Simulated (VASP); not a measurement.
# Si2H10O in VASP: a series of runs

The runs below take Si2H10O through single point, with PBEsol.

Program: VASP 6.6.1. These are calculated values, not measurements. Logs are shortened: lines on timing, memory, paths and dates and some standing lists are left out, and cuts for length are marked.

## (1) The cell of the first run

The cell holds an amorphous packing of atoms, 39 atoms: a = 8.627 Å, b = 8.627 Å, c = 8.627 Å, α = 90.00°, β = 90.00°, γ = 90.00°.

## (2) Single point, PBEsol

INCAR reads:

```
PREC = Accurate ; ENCUT = 520
EDIFF = 1E-6 ; ISMEAR = -1
SIGMA = 0.05 ; LREAL = Auto
LASPH = T ; NELM = 100
ALGO = Normal ; ISIF = 2
LWAVE = F ; LCHARG = F
GGA = PS ; NBANDS = 61
```

KPOINTS reads:

```
Automatic mesh
0
Gamma
  1 1 1
```

POSCAR reads:

```
Si2H10O
1.0
    8.6267060000      0.0000000000      0.0000000000
    0.0000000000      8.6267060000      0.0000000000
    0.0000000000      0.0000000000      8.6267060000
O H Si
3 30 6
Direct
    0.7237872718      0.7100972260      0.1882758031
    0.8065303257      0.3356321637      0.2042146794
    0.8678167542      0.8079561306      0.5342827262
    0.7390538173      0.6095142225      0.2160268357
    0.6351091599      0.7686595556      0.2298212087
    0.7383351189      0.2989205845      0.2936810412
    0.7448265885      0.3198787579      0.1050806646
    0.7943704121      0.7653906369      0.4570110538
    0.8972254300      0.7090655460      0.5846843511
    0.3064089584      0.5336451712      0.7184549931
    0.5849973327      0.4286456499      0.7721371286
    0.5315818112      0.7081497851      0.8433230482
    0.3763081760      0.4755928856      0.9565760094
    0.6765502383      0.0613327961      0.4964699156
    0.3910994533      0.2235268015      0.5172542104
    0.4268025362     -0.0348105059      0.5069374104
    0.6037298593      0.0835197119      0.7103406561
    0.4884367220      1.0331057996      0.1884149060
    0.5113307443      1.1406207653     -0.0592578442
    0.4325173479      0.8570594616      0.0014142130
    0.2543496904      1.0578197518      0.0720205372
    0.0158809168      0.0737709156      0.5311413186
   -0.0799725875      0.2817761496      0.6958739524
    0.2150067477      0.3031864074      0.6174083132
   -0.0449418353      0.3184993206      0.4491749226
    1.1329585128      0.7947761289      0.8521328999
    0.8431143938      0.8870129572      0.8512055471
    1.0282951569      0.9177547027      1.0829973805
    1.0401536809      1.0529279658      0.8288447526
    0.2204201696      0.6550936128      0.1631677259
    0.0855714800      0.4898973026      0.3409644423
   -0.0093198957      0.5492246983      0.0834385686
    0.1908839828      0.3787424771      0.1360310645
    0.4569415024      0.5410871774      0.8181801953
    0.5126754059      0.0914949460      0.5688961696
    0.4107825165      1.0151615228      0.0503668492
    0.0453591440      0.2332755979      0.5750862496
    1.0112434572      0.9013289661      0.9026736277
    0.1084191347      0.5149126445      0.1816684143
```

Potentials or basis: VASP PAW PBE potentials, release 64 (O, H, Si).

Launch:

```bash
cat potpaw_PBE.64/O/POTCAR potpaw_PBE.64/H/POTCAR potpaw_PBE.64/Si/POTCAR > POTCAR
mpirun -np 1 vasp_gam > vasp.out
```

OUTCAR:

```text
PREC = Accurate
   ENCUT = 520
   EDIFF = 1E-6
   ISMEAR = -1
   LREAL = Auto
   LASPH = T
   NELM = 100
   ISIF = 2
   GGA = PS

 ion  position               nearest neighbor table
   1  0.724  0.710  0.188-   4 0.91   5 0.98
   2  0.807  0.336  0.204-   7 1.02   6 1.02
   3  0.868  0.808  0.534-   8 0.99   9 0.99
   4  0.739  0.610  0.216-   1 0.91
   5  0.635  0.769  0.230-   1 0.98
   6  0.738  0.299  0.294-   2 1.02
   7  0.745  0.320  0.105-   2 1.02
   8  0.794  0.765  0.457-   3 0.99
   9  0.897  0.709  0.585-   3 0.99
[... 22 lines left out ...]
  32  0.991  0.549  0.083-  39 1.36
  33  0.191  0.379  0.136-  39 1.43
  34  0.457  0.541  0.818-  13 1.49  11 1.52  10 1.56  12 1.59
  35  0.513  0.091  0.569-  16 1.42  17 1.45  14 1.57  15 1.61
  36  0.411  0.015  0.050-  18 1.38  21 1.41  20 1.44  19 1.68
  37  0.045  0.233  0.575-  22 1.45  25 1.53  23 1.56  24 1.62
  38  0.011  0.901  0.903-  26 1.46  29 1.48  27 1.52  28 1.57
  39  0.108  0.515  0.182-  32 1.36  31 1.40  33 1.43  30 1.56

  LATTYP: Found a simple cubic cell.
 ALAT       =     8.6267060000

  Lattice vectors:

 A1 = (   8.6267060000,   0.0000000000,   0.0000000000)
 A2 = (   0.0000000000,   8.6267060000,   0.0000000000)
 A3 = (   0.0000000000,   0.0000000000,   8.6267060000)

Analysis of symmetry for initial positions (statically):
=====================================================================
 Subroutine PRICEL returns:
 Original cell was already a primitive cell.

 Routine SETGRP: Setting up the symmetry group for a
 simple cubic supercell.

 Subroutine GETGRP returns: Found  1 space group operations
 (whereof  1 operations were pure point group operations)
 out of a pool of 48 trial point group operations.

The static configuration has the point symmetry C_1 .

Analysis of symmetry for dynamics (positions and initial velocities):
=====================================================================
 Subroutine PRICEL returns:
 Original cell was already a primitive cell.

 Routine SETGRP: Setting up the symmetry group for a
 simple cubic supercell.

 Subroutine GETGRP returns: Found  1 space group operations
 (whereof  1 operations were pure point group operations)
 out of a pool of 48 trial point group operations.

The dynamic configuration has the point symmetry C_1 .

 Subroutine INISYM returns: Found  1 space group operations
 (whereof  1 operations are pure point group operations),
 and found     1 'primitive' translations

[... 143 lines left out ...]
   NELM   =    100;   NELMIN=  2; NELMDL= -5     # of ELM steps
   EDIFF  = 0.1E-05   stopping-criterion for ELM
   LREAL  =      T    real-space projection
   EDIFFG = 0.1E-04   stopping-criterion for IOM
   NSW    =      0    number of steps for IOM
[... 5 lines left out ...]
   TEBEG  =    0.0;   TEEND  =   0.0 temperature during run
   PSTRESS=    0.0 pullay stress
   NELECT =      72.0000    total number of electrons
   NUPDOWN=      -1.0000    fix difference up-down
   EMIN   =  10.00;   EMAX   =-10.00  energy-range for DOS
   EFERMI =   0.00;   METHOD = LEGACY
   ISMEAR =    -1;   SIGMA  =   0.05  broadening in eV -4-tet -1-fermi 0-gaus
   EFERMI_NEDOS =   21; number of points for ismear=-14 and -15
   IALGO  =     38    algorithm
   IMIX   =      4    mixing-type and parameters
     AMIX     =   0.40;   BMIX     =  1.00
     AMIX_MAG =   1.60;   BMIX_MAG =  1.00
  volume/ion in A,a.u.               =      16.46       111.09
  Fermi-wavevector in a.u.,A,eV,Ry     =   0.789479  1.491899  8.480203  0.623277
  Thomas-Fermi vector in A             =   1.894629
   LORBIT       =      0    0 simple, 1 ext, 2 COOP (PROOUT), +10 PAW based schemes
   GGA     = PS    functional components
   LHFCALC =     F    Hartree Fock is set to
   AEXX    =    0.0000 exact exchange contribution
   IVDW    =     0    specifies the selected vdW correction
   LEPSILON=     F    determine dielectric tensor
   LRPA    =     F    only Hartree local field effects (RPA)
 non-spin polarized calculation
  energy-cutoff  :      520.00
  volume of cell :      642.00
 maximum number of plane-waves:      8635
   NGX = 33   NGY = 33   NGZ = 33

 number of electron      71.9999992 magnetization

 Free energy of the ion-electron system (eV)
  ---------------------------------------------------
  ext. energy  EPLUGINS =         0.00000000
  ---------------------------------------------------
  free energy    TOTEN  =      -151.55287691 eV

  energy without entropy =     -151.55287691  energy(sigma->0) =     -151.55287691

 E-fermi :  -2.6268     XC(G=0):  -5.6918

 val. band max:       -3.8283734930   @ k =   0.0000   0.0000   0.0000
 cond. band min:       0.9421220450   @ k =   0.0000   0.0000   0.0000
 fundamental gap:      4.7704955380
 Fermi energy:        -2.6267934513

 k-point     1 :       0.0000    0.0000    0.0000
  band No.  band energies     occupation
      1     -22.4748      2.00000
      2     -22.1587      2.00000
      3     -22.0153      2.00000
      4     -11.2366      2.00000
      5     -10.9762      2.00000
      6     -10.6214      2.00000
[... 40 lines left out ...]
     47       2.7915      0.00000
     48       2.8564      0.00000
 [bands above 48 left out]

------------------------ aborting loop because EDIFF is reached ----------------------------------------

  FORCE on cell =-STRESS in cart. coord.  units (eV):
  Direction    XX          YY          ZZ          XY          YZ          ZX
  --------------------------------------------------------------------------------------
  -------------------------------------------------------------------------------------
  Total       -5.6306604      3.1188250      6.6073935     -2.1037984      0.6402998      0.4952527
  in kB      -14.0518960      7.7833507     16.4894346     -5.2502467      1.5979345      1.2359543
  external PRESSURE =       3.4069631 kB  Pullay stress =       0.0000000 kB

 VOLUME and BASIS-vectors are now :
 -----------------------------------------------------------------------------
  energy-cutoff  :      520.00
  volume of cell :      642.00
      direct lattice vectors                 reciprocal lattice vectors
     8.626706000  0.000000000  0.000000000     0.115919101  0.000000000  0.000000000
     0.000000000  8.626706000  0.000000000     0.000000000  0.115919101  0.000000000
     0.000000000  0.000000000  8.626706000     0.000000000  0.000000000  0.115919101

 POSITION                                       TOTAL-FORCE (eV/Angst)
 -----------------------------------------------------------------------------------
      6.24390      6.12580      1.62420        -0.281954      4.807760     -1.289752
      6.95770      2.89540      1.76170        -1.845246     -0.370421     -0.025304
      7.48640      6.97000      4.60910        -0.403039     -1.335589     -0.052169
      6.37560      5.25810      1.86360        -0.125364     -3.865690      1.388387
      5.47890      6.63100      1.98260         0.370985     -1.093444     -0.030849
      6.36940      2.57870      2.53350         0.967646      0.334067     -1.553837
[... 31 lines left out ...]
      0.09699      7.77550      7.78710        -0.929065      0.884435      1.354020
      0.93530      4.44200      1.56720         2.992687      1.303129      0.444147
 -----------------------------------------------------------------------------------
    total drift:                                0.002975      0.002366      0.015673

  FREE ENERGIE OF THE ION-ELECTRON SYSTEM (eV)
  ---------------------------------------------------
  free  energy   TOTEN  =      -151.5528769092 eV

  energy  without entropy=     -151.5528769091  energy(sigma->0) =     -151.55287691
```

OSZICAR:

```text
N       E                     dE             d eps       ncg     rms          rms(c)
DAV:   1     0.388536181543E+03    0.38854E+03   -0.29390E+04   122   0.961E+02
DAV:   2    -0.100582415182E+03   -0.48912E+03   -0.46703E+03   167   0.188E+02
DAV:   3    -0.162639247183E+03   -0.62057E+02   -0.61741E+02   156   0.729E+01
DAV:   4    -0.164012365418E+03   -0.13731E+01   -0.13705E+01   156   0.126E+01
DAV:   5    -0.164038546491E+03   -0.26181E-01   -0.26174E-01   156   0.172E+00    0.225E+01
DAV:   6    -0.153977766692E+03    0.10061E+02   -0.22350E+01   132   0.152E+01    0.117E+01
DAV:   7    -0.151894756596E+03    0.20830E+01   -0.26711E+00   140   0.546E+00    0.482E+00
DAV:   8    -0.151494902664E+03    0.39985E+00   -0.10884E+00   148   0.404E+00    0.884E-01
DAV:   9    -0.151518619647E+03   -0.23717E-01   -0.12278E-01   148   0.134E+00    0.597E-01
DAV:  10    -0.151543915132E+03   -0.25295E-01   -0.43514E-02   148   0.722E-01    0.356E-01
DAV:  11    -0.151549590006E+03   -0.56749E-02   -0.13763E-02   156   0.523E-01    0.108E-01
DAV:  12    -0.151551770853E+03   -0.21808E-02   -0.33098E-03   140   0.220E-01    0.782E-02
DAV:  13    -0.151552706110E+03   -0.93526E-03   -0.89158E-04   132   0.122E-01    0.338E-02
DAV:  14    -0.151552834919E+03   -0.12881E-03   -0.19324E-04   148   0.747E-02    0.157E-02
DAV:  15    -0.151552870675E+03   -0.35756E-04   -0.13871E-04   140   0.460E-02    0.158E-02
DAV:  16    -0.151552874176E+03   -0.35009E-05   -0.22720E-05   156   0.224E-02    0.440E-03
DAV:  17    -0.151552876509E+03   -0.23325E-05   -0.78481E-06   132   0.104E-02    0.342E-03
DAV:  18    -0.151552876909E+03   -0.40069E-06   -0.12091E-06   124   0.514E-03
   1 F= -.15155288E+03 E0= -.15155288E+03  d E =-.980279E-10
```

stdout:

```text
POSCAR found type information on POSCAR O H Si
 POSCAR found :  3 types and      39 ions
 scaLAPACK will be used
 -----------------------------------------------------------------------------
|                                                                             |
|                                                                             |
|     You enforced a specific xc type in the INCAR file but a different       |
|     I HOPE YOU KNOW WHAT YOU ARE DOING!                                     |
|                                                                             |
 -----------------------------------------------------------------------------

 LDA part: xc-table for (Slater+PW92), standard interpolation
 POSCAR, INCAR and KPOINTS ok, starting setup
 FFT: planning ... GRIDC
 FFT: planning ... GRID_SOFT
 FFT: planning ... GRID
 WAVECAR not read
 entering main loop
```

Wall time 58 s (1 thread of AMD EPYC 9R45 (Zen 5), shared host); peak memory 0.48 GiB.

What came out:

```
Free energy            : -151.5529 eV
Pressure               : 0.3 GPa
Largest force          : 4.986 eV/Å
Band gap on the k mesh : 4.77 eV
```

Forces on the atoms (eV/Å):
```
O   -0.282  4.808 -1.290
O   -1.845 -0.370 -0.025
O   -0.403 -1.336 -0.052
H   -0.125 -3.866  1.388
H    0.371 -1.093 -0.031
H    0.968  0.334 -1.554
H    0.726  0.074  1.585
H    0.347  0.603 -0.088
H    0.119  0.704  0.015
H    1.071  0.290 -0.108
H   -0.370  0.260 -0.119
H   -0.683 -1.291 -0.301
H    0.434  0.132  0.445
H   -0.875  0.694 -0.759
H    1.616 -0.547  0.623
H   -0.740 -1.509  0.061
H   -0.697  0.105  1.279
H    1.194  0.146  2.513
H   -1.310 -1.351  0.997
H    0.023 -0.847 -0.448
H   -1.530  0.478  0.031
H    0.447 -0.937  0.021
H    0.904 -0.394  0.000
H   -1.649 -0.723 -0.460
H    0.833 -0.038 -0.020
H    0.155 -0.637 -0.376
H    0.446 -0.632  0.190
H   -0.264 -0.126 -1.081
H    0.477  0.431  0.001
H   -0.327 -0.613  0.138
H   -0.653  0.113  1.674
H   -2.552  0.560 -1.777
H    0.638 -1.116 -0.611
Si  -0.294  0.537 -0.083
Si   1.124  1.169 -1.519
Si   1.598  1.724 -2.728
Si  -0.955  2.075  0.669
Si  -0.929  0.884  1.354
Si   2.993  1.303  0.444
```

Stress tensor (GPa, compression positive):
```
-1.41 -0.53  0.12
-0.53  0.78  0.16
 0.12  0.16  1.65
```

Caveat: the k points lie up to 0.73 Å⁻¹ apart; the PAW data sets were made with another functional, which shifts forces and pressure a little.

(Continued in part 2 of 2.)
